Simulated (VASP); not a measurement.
# Ge (Fd-3m) in VASP: a series of runs

Runs on Ge. Level: PBE+D3(BJ). Tasks: single point.

All numbers are computed with VASP 6.6.1; they aren't measurements. Logs are shortened: lines on timing, memory, paths and dates and some standing lists are left out, and cuts for length are marked.

**Experimental background.**

“Temperature-dependent photoluminescence in Ge: experiment and theory”, 2020, arxiv:2003.00143 reports, for a bulk crystal of Ge at 0 K: band gap 0.744 eV (indirect).

The results are compared with them further down.

### 1 The cell of the first run

The structure is cubic, space group Fd-3m (No. 227). The conventional cell has a = 5.658 Å, b = 5.658 Å, c = 5.658 Å, α = 90.00°, β = 90.00°, γ = 90.00°. Within 3.2 Å of Ge (site symmetry -43m) lie 4 Ge at 2.45 Å.

### 2 Single point, PBE+D3(BJ)

INCAR

```
SYSTEM = Ge
  PREC = Accurate
  ENCUT = 520
  EDIFF = 1E-6
  ISMEAR = 0
  SIGMA = 0.1
  LREAL = .False.
  LASPH = .True.
  NELM = 60
  ALGO = Normal
  ISIF = 2
  LWAVE = .False.
  LCHARG = .False.
  GGA = PE
  IVDW = 12
  NBANDS = 21
```

KPOINTS

```
regular mesh
0
Gamma
  6 6 6
  0 0 0
```

POSCAR

```
Ge
1.0
    0.0000000000      2.8287700000      2.8287700000
    2.8287700000      0.0000000000      2.8287700000
    2.8287700000      2.8287700000      0.0000000000
Ge
2
Direct
    0.5000000000      0.5000000000      0.5000000000
    0.7500000000      0.7500000000      0.7500000000
```

Potentials or basis: VASP PAW PBE potentials, release 64 (Ge_d).

Launch:

```bash
> cat potpaw_PBE.64/Ge_d/POTCAR > POTCAR
> mpirun -np 1 vasp_std > vasp.out
```

OUTCAR:

```text
SYSTEM = Ge
   PREC = Accurate
   ENCUT = 520
   EDIFF = 1E-6
   ISMEAR = 0
   LREAL = .False.
   LASPH = .True.
   NELM = 60
   ISIF = 2
   GGA = PE
   IVDW = 12
 IVDW          = 12

 ion  position               nearest neighbor table
   1  0.500  0.500  0.500-   2 2.45   2 2.45   2 2.45   2 2.45
   2  0.750  0.750  0.750-   1 2.45   1 2.45   1 2.45   1 2.45

  LATTYP: Found a face centered cubic cell.
 ALAT       =     5.6575400000

  Lattice vectors:

 A1 = (   0.0000000000,   2.8287700000,   2.8287700000)
 A2 = (   2.8287700000,   0.0000000000,   2.8287700000)
 A3 = (   2.8287700000,   2.8287700000,   0.0000000000)

Analysis of symmetry for initial positions (statically):
=====================================================================
 Subroutine PRICEL returns:
 Original cell was already a primitive cell.

 Routine SETGRP: Setting up the symmetry group for a
 face centered cubic supercell.

 Subroutine GETGRP returns: Found 48 space group operations
 (whereof 24 operations were pure point group operations)
 out of a pool of 48 trial point group operations.

The static configuration has the point symmetry T_d .
 The point group associated with its full space group is O_h .

Analysis of symmetry for dynamics (positions and initial velocities):
=====================================================================
 Subroutine PRICEL returns:
 Original cell was already a primitive cell.

 Routine SETGRP: Setting up the symmetry group for a
 face centered cubic supercell.

 Subroutine GETGRP returns: Found 48 space group operations
 (whereof 24 operations were pure point group operations)
 out of a pool of 48 trial point group operations.

The dynamic configuration has the point symmetry T_d .
 The point group associated with its full space group is O_h .

 Subroutine INISYM returns: Found 48 space group operations
 (whereof 24 operations are pure point group operations),
 and found     1 'primitive' translations

----------------------------------------------------------------------------------------

                                     Primitive cell

  volume of cell :      45.2713

  direct lattice vectors                    reciprocal lattice vectors
     0.000000000  2.828770000  2.828770000    -0.176755268  0.176755268  0.176755268
     2.828770000  0.000000000  2.828770000     0.176755268 -0.176755268  0.176755268
     2.828770000  2.828770000  0.000000000     0.176755268  0.176755268 -0.176755268

  length of vectors
     4.000484899  4.000484899  4.000484899     0.306149105  0.306149105  0.306149105

  position of ions in fractional coordinates (direct lattice)
     0.500000000  0.500000000  0.500000000
     0.750000000  0.750000000  0.750000000

  ion indices of the primitive-cell ions
   primitive index   ion index
                 1           1
                 2           2

----------------------------------------------------------------------------------------

 KPOINTS: regular mesh

Automatic generation of k-mesh.
 Grid dimensions read from file:
 generate k-points for:    6    6    6

 Generating k-lattice:

  Cartesian coordinates                     Fractional coordinates (reciprocal lattice)
    -0.029459211  0.029459211  0.029459211     0.166666667  0.000000000  0.000000000
     0.029459211 -0.029459211  0.029459211     0.000000000  0.166666667  0.000000000
     0.029459211  0.029459211 -0.029459211     0.000000000  0.000000000  0.166666667

  Length of vectors
     0.051024851  0.051024851  0.051024851

  Shift w.r.t. Gamma in fractional coordinates (k-lattice)
     0.000000000  0.000000000  0.000000000

 Subroutine IBZKPT returns following result:
 ===========================================

 Found     16 irreducible k-points:

 Following reciprocal coordinates:
            Coordinates               Weight
  0.000000  0.000000  0.000000      1.000000
  0.166667  0.000000  0.000000      8.000000
  0.333333  0.000000  0.000000      8.000000
  0.500000  0.000000  0.000000      4.000000
  0.166667  0.166667  0.000000      6.000000
  0.333333  0.166667  0.000000     24.000000
[... 8 lines left out ...]
 -0.333333  0.333333  0.166667     24.000000
 -0.333333  0.500000  0.166667     12.000000
   k-points           NKPTS =     16   k-points in BZ     NKDIM =     16   number of bands    NBANDS=     21
   number of dos      NEDOS =    301   number of ions     NIONS =      2
   total plane-waves  NPLWV =  27000
   dimension x,y,z NGX =    30 NGY =   30 NGZ =   30
   dimension x,y,z NGXF=    60 NGYF=   60 NGZF=   60
   ions per type =               2
   NGX,Y,Z   is equivalent  to a cutoff of  12.47, 12.47, 12.47 a.u.
   NGXF,Y,Z  is equivalent  to a cutoff of  24.93, 24.93, 24.93 a.u.
 SYSTEM =  Ge
   PREC   = accura    normal or accurate (medium, high low for compatibility)
   ISTART =      0    job   : 0-new  1-cont  2-samecut
   ICHARG =      2    charge: 1-file 2-atom 10-const
   ISPIN  =      1    spin polarized calculation?
   LNONCOLLINEAR =      F non collinear calculations
   LSORBIT =      F    spin-orbit coupling
   LASPH  =      T    aspherical Exc in radial PAW
   ENCUT  =  520.0 eV  38.22 Ry    6.18 a.u.   7.44  7.44  7.44*2*pi/ulx,y,z
   NELM   =     60;   NELMIN=  2; NELMDL= -5     # of ELM steps
   EDIFF  = 0.1E-05   stopping-criterion for ELM
   LREAL  =      F    real-space projection
   EDIFFG = 0.1E-04   stopping-criterion for IOM
   NSW    =      0    number of steps for IOM
   IBRION =     -1    ionic relax: 0-MD 1-quasi-New 2-CG
   NFREE  =      0    steps in history (QN), initial steepest desc. (CG)
   ISIF   =      2    stress and relaxation
   ISYM   =      2    0-nonsym 1-usesym 2-fastsym
   POTIM  = 0.5000    time-step for ionic-motion
   TEBEG  =    0.0;   TEEND  =   0.0 temperature during run
   PSTRESS=    0.0 pullay stress
   NELECT =      28.0000    total number of electrons
   NUPDOWN=      -1.0000    fix difference up-down
   EMIN   =  10.00;   EMAX   =-10.00  energy-range for DOS
   EFERMI =   0.00;   METHOD = LEGACY
   ISMEAR =     0;   SIGMA  =   0.10  broadening in eV -4-tet -1-fermi 0-gaus
   EFERMI_NEDOS =   21; number of points for ismear=-14 and -15
   IALGO  =     38    algorithm
   IMIX   =      4    mixing-type and parameters
     AMIX     =   0.40;   BMIX     =  1.00
     AMIX_MAG =   1.60;   BMIX_MAG =  1.00
  volume/ion in A,a.u.               =      22.64       152.75
  Fermi-wavevector in a.u.,A,eV,Ry     =   1.394825  2.635838 26.470653  1.945538
  Thomas-Fermi vector in A             =   2.518337
   LORBIT       =      0    0 simple, 1 ext, 2 COOP (PROOUT), +10 PAW based schemes
   GGA     = PE    functional components
   LHFCALC =     F    Hartree Fock is set to
   AEXX    =    0.0000 exact exchange contribution
   IVDW    =    12    specifies the selected vdW correction
   LEPSILON=     F    determine dielectric tensor
   LRPA    =     F    only Hartree local field effects (RPA)
 non-spin polarized calculation
 Gauss-broadening in eV      SIGMA  =   0.10
  energy-cutoff  :      520.00
  volume of cell :       45.27
 maximum number of plane-waves:      1243
 NGX is ok and might be reduce to    30
   NGX = 15   NGY = 15   NGZ = 15

 number of electron      28.0000022 magnetization

 Free energy of the ion-electron system (eV)
  ---------------------------------------------------
  ext. energy  EPLUGINS =         0.00000000
  ---------------------------------------------------
  free energy    TOTEN  =        -8.96519192 eV

  energy without entropy =       -8.96415583  energy(sigma->0) =       -8.96467387

 E-fermi :   5.0547     XC(G=0):  -9.9181

 val. band max:        5.0403099349   @ k =   0.0000   0.0000   0.0000
 cond. band min:       5.1876283011   @ k =   0.5000   0.0000   0.0000
 fundamental gap:      0.1473183663
 Fermi energy:         5.0547128187

 k-point     1 :       0.0000    0.0000    0.0000
  band No.  band energies     occupation
      1     -19.8091      2.00000
      2     -19.8091      2.00000
      3     -19.8091      2.00000
      4     -19.7731      2.00000
      5     -19.7731      2.00000
      6     -19.5624      2.00000
[... 13 lines left out ...]
     20      14.4812      0.00000
     21      14.4812      0.00000

 k-point     2 :       0.1667    0.0000    0.0000
  band No.  band energies     occupation
      1     -19.8210      2.00000
      2     -19.8210      2.00000
      3     -19.8048      2.00000
      4     -19.7557      2.00000
      5     -19.7557      2.00000
      6     -19.5793      2.00000
[... 13 lines left out ...]
     20      13.3524      0.00000
     21      13.3524      0.00000

 k-point     3 :       0.3333    0.0000    0.0000
  band No.  band energies     occupation
      1     -19.8312      2.00000
      2     -19.8312      2.00000
      3     -19.7960      2.00000
      4     -19.7365      2.00000
      5     -19.7365      2.00000
      6     -19.5935      2.00000
[... 13 lines left out ...]
     20      13.9766      0.00000
     21      13.9766      0.00000

 k-point     4 :       0.5000    0.0000    0.0000
  band No.  band energies     occupation
      1     -19.8336      2.00000
      2     -19.8336      2.00000
      3     -19.7915      2.00000
      4     -19.7312      2.00000
      5     -19.7312      2.00000
      6     -19.5967      2.00000
[... 13 lines left out ...]
     20      16.0954      0.00000
     21      16.2255      0.00000

 k-point     5 :       0.1667    0.1667    0.0000
  band No.  band energies     occupation
      1     -19.8186      2.00000
      2     -19.8186      2.00000
      3     -19.8182      2.00000
      4     -19.7574      2.00000
      5     -19.7356      2.00000
      6     -19.6132      2.00000
[... 13 lines left out ...]
     20      13.4136      0.00000
     21      14.9535      0.00000
[... 190 lines left out ...]
     20      16.6169      0.00000
     21      17.8453      0.00000

 k-point    14 :       0.5000    0.3333    0.1667
  band No.  band energies     occupation
      1     -19.8484      2.00000
      2     -19.8454      2.00000
      3     -19.7701      2.00000
      4     -19.7162      2.00000
      5     -19.6818      2.00000
      6     -19.6657      2.00000
[... 13 lines left out ...]
     20      14.9532      0.00000
     21      17.4115      0.00000

 k-point    15 :      -0.3333    0.3333    0.1667
  band No.  band energies     occupation
      1     -19.8585      2.00000
      2     -19.8482      2.00000
      3     -19.7481      2.00000
      4     -19.6981      2.00000
      5     -19.6755      2.00000
      6     -19.6675      2.00000
[... 13 lines left out ...]
     20      16.8025      0.00000
     21      16.9273      0.00000

 k-point    16 :      -0.3333    0.5000    0.1667
  band No.  band energies     occupation
      1     -19.8539      2.00000
      2     -19.8539      2.00000
      3     -19.7278      2.00000
      4     -19.7278      2.00000
      5     -19.6619      2.00000
      6     -19.6619      2.00000
[... 13 lines left out ...]
     20      16.0495      0.00000
     21      17.9500      0.00000

------------------------ aborting loop because EDIFF is reached ----------------------------------------

 Edisp (eV)   -0.59432

 E8    (eV) :    -0.2664

  FORCE on cell =-STRESS in cart. coord.  units (eV):
  Direction    XX          YY          ZZ          XY          YZ          ZX
  --------------------------------------------------------------------------------------
  -------------------------------------------------------------------------------------
  Total       0.40526     0.40526     0.40526     0.00000     0.00000     0.00000
  in kB      14.34224    14.34224    14.34224     0.00000     0.00000     0.00000
  external pressure =       14.34 kB  Pullay stress =        0.00 kB

 VOLUME and BASIS-vectors are now :
 -----------------------------------------------------------------------------
  energy-cutoff  :      520.00
  volume of cell :       45.27
      direct lattice vectors                 reciprocal lattice vectors
     0.000000000  2.828770000  2.828770000    -0.176755268  0.176755268  0.176755268
     2.828770000  0.000000000  2.828770000     0.176755268 -0.176755268  0.176755268
     2.828770000  2.828770000  0.000000000     0.176755268  0.176755268 -0.176755268

 POSITION                                       TOTAL-FORCE (eV/Angst)
 -----------------------------------------------------------------------------------
      2.82877      2.82877      2.82877         0.000000      0.000000      0.000000
      4.24315      4.24315      4.24315        -0.000000     -0.000000     -0.000000
 -----------------------------------------------------------------------------------
    total drift:                                0.000000     -0.000000     -0.000000

  FREE ENERGIE OF THE ION-ELECTRON SYSTEM (eV)
  ---------------------------------------------------
  free  energy   TOTEN  =        -9.5595098628 eV

  energy  without entropy=       -9.5584737634  energy(sigma->0) =       -9.55899181
```

It took 17 s on 1 thread of AMD EPYC 7R43 (Zen 3), shared host; peak memory 0.13 GiB.

Results:

- Free energy: -9.5595 eV
- Pressure: 1.4 GPa
- Dispersion energy per atom: -0.297 eV

Caveat: pairwise dispersion overbinds metals, which lowers pressure and volume.

### 3 Single point, PBE+D3(BJ)

This run uses another cell than the first one, of 23.14 Å³/atom, 1.022 times its volume.

INCAR

```
ALGO = Normal
EDIFF = 1E-6
ENCUT = 520
GGA = PE
ISIF = 2
ISMEAR = 0
IVDW = 12
LASPH = T
LCHARG = F
LREAL = F
LWAVE = F
NBANDS = 21
NELM = 80
PREC = Accurate
SIGMA = 0.1
```

KPOINTS

```
k-points
0
Gamma
  14 14 14
```

POSCAR

```
Ge
1.0
    0.0000000000      2.8496922333      2.8496922333
    2.8496922333      0.0000000000      2.8496922333
    2.8496922333      2.8496922333      0.0000000000
Ge
2
Direct
    0.5000000000      0.5000000000      0.5000000000
    0.7500000000      0.7500000000      0.7500000000
```

Potentials or basis: VASP PAW PBE potentials, release 64 (Ge_d).

Launch:

```bash
> cat potpaw_PBE.64/Ge_d/POTCAR > POTCAR
> mpirun -np 1 vasp_std > vasp.out
```

OUTCAR:

```text
EDIFF = 1E-6
   ENCUT = 520
   GGA = PE
   ISIF = 2
   ISMEAR = 0
   IVDW = 12
   LASPH = T
   LREAL = F
   NELM = 80
   PREC = Accurate
 IVDW          = 12

 ion  position               nearest neighbor table
   1  0.500  0.500  0.500-   2 2.47   2 2.47   2 2.47   2 2.47
   2  0.750  0.750  0.750-   1 2.47   1 2.47   1 2.47   1 2.47

  LATTYP: Found a face centered cubic cell.
 ALAT       =     5.6993844666

  Lattice vectors:

 A1 = (   0.0000000000,   2.8496922333,   2.8496922333)
 A2 = (   2.8496922333,   0.0000000000,   2.8496922333)
 A3 = (   2.8496922333,   2.8496922333,   0.0000000000)

Analysis of symmetry for initial positions (statically):
=====================================================================
 Subroutine PRICEL returns:
 Original cell was already a primitive cell.

 Routine SETGRP: Setting up the symmetry group for a
 face centered cubic supercell.

 Subroutine GETGRP returns: Found 48 space group operations
 (whereof 24 operations were pure point group operations)
 out of a pool of 48 trial point group operations.

The static configuration has the point symmetry T_d .
 The point group associated with its full space group is O_h .

[... 158 lines left out ...]
  free energy    TOTEN  =        -9.02744494 eV

  energy without entropy =       -9.02725632  energy(sigma->0) =       -9.02735063

 E-fermi :   4.8063     XC(G=0):  -9.8212

 val. band max:        4.7799883486   @ k =   0.0000   0.0000   0.0000
 cond. band min:       4.8986001090   @ k =   0.5000   0.0000   0.0000
 fundamental gap:      0.1186117604
 Fermi energy:         4.8062527427

 k-point     1 :       0.0000    0.0000    0.0000
  band No.  band energies     occupation
      1     -20.0050      2.00000
      2     -20.0050      2.00000
      3     -20.0050      2.00000
      4     -19.9705      2.00000
      5     -19.9705      2.00000
      6     -19.7715      2.00000
[... 565 lines left out ...]
     20      14.0269      0.00000
     21      14.5178      0.00000

 [... further k-points ...]

------------------------ aborting loop because EDIFF is reached ----------------------------------------

 Edisp (eV)   -0.58100

 E8    (eV) :    -0.2603

  FORCE on cell =-STRESS in cart. coord.  units (eV):
  Direction    XX          YY          ZZ          XY          YZ          ZX
  --------------------------------------------------------------------------------------
  -------------------------------------------------------------------------------------
  Total      -0.02536    -0.02536    -0.02536     0.00000    -0.00000     0.00000
  in kB      -0.87772    -0.87772    -0.87772     0.00000    -0.00000     0.00000
  external pressure =       -0.88 kB  Pullay stress =        0.00 kB

 VOLUME and BASIS-vectors are now :
 -----------------------------------------------------------------------------
  energy-cutoff  :      520.00
  volume of cell :       46.28
      direct lattice vectors                 reciprocal lattice vectors
     0.000000000  2.849692233  2.849692233    -0.175457544  0.175457544  0.175457544
     2.849692233  0.000000000  2.849692233     0.175457544 -0.175457544  0.175457544
     2.849692233  2.849692233  0.000000000     0.175457544  0.175457544 -0.175457544

 POSITION                                       TOTAL-FORCE (eV/Angst)
 -----------------------------------------------------------------------------------
      2.84969      2.84969      2.84969        -0.000000     -0.000000      0.000000
      4.27454      4.27454      4.27454         0.000000      0.000000     -0.000000
 -----------------------------------------------------------------------------------
    total drift:                                0.000000     -0.000000     -0.000000

  FREE ENERGIE OF THE ION-ELECTRON SYSTEM (eV)
  ---------------------------------------------------
  free  energy   TOTEN  =        -9.6084470059 eV

  energy  without entropy=       -9.6082583794  energy(sigma->0) =       -9.60835269
```

stdout:

```text
POSCAR found type information on POSCAR Ge
 POSCAR found :  1 types and       2 ions
 scaLAPACK will be used
 LDA part: xc-table for (Slater+PW92), standard interpolation
 POSCAR, INCAR and KPOINTS ok, starting setup
 FFT: planning ... GRIDC
 FFT: planning ... GRID_SOFT
 FFT: planning ... GRID
 WAVECAR not read
 entering main loop
```

It took 81 s on 1 thread of AMD EPYC 7R43 (Zen 3), shared host; peak memory 0.19 GiB.

Results:

| Property | Result |
| --- | --- |
| Free energy | -9.6084 eV |
| Pressure | -0.1 GPa |
| Band gap on the k mesh | zero (filled and empty bands touch) |
| Dispersion energy per atom | -0.290 eV |

Caveat: pairwise dispersion overbinds metals, which lowers pressure and volume.

### 4 Against experiment

Step 3. A measured gap of Ge is 0.744 eV (indirect; 0 K; “Temperature-dependent photoluminescence in Ge: experiment and theory”, 2020, arxiv:2003.00143); the calculated 0.00 eV misses it by -0.74 eV. 3 values of this kind are on record (0.666 to 0.807 eV); this one was drawn at random among those near their median. Spin-orbit coupling on Ge is left out. The value is that of PBE+D3(BJ) on a finite k mesh, which can miss the band edges, without temperature or zero-point motion. Semilocal functionals fall short of measured gaps as a rule.
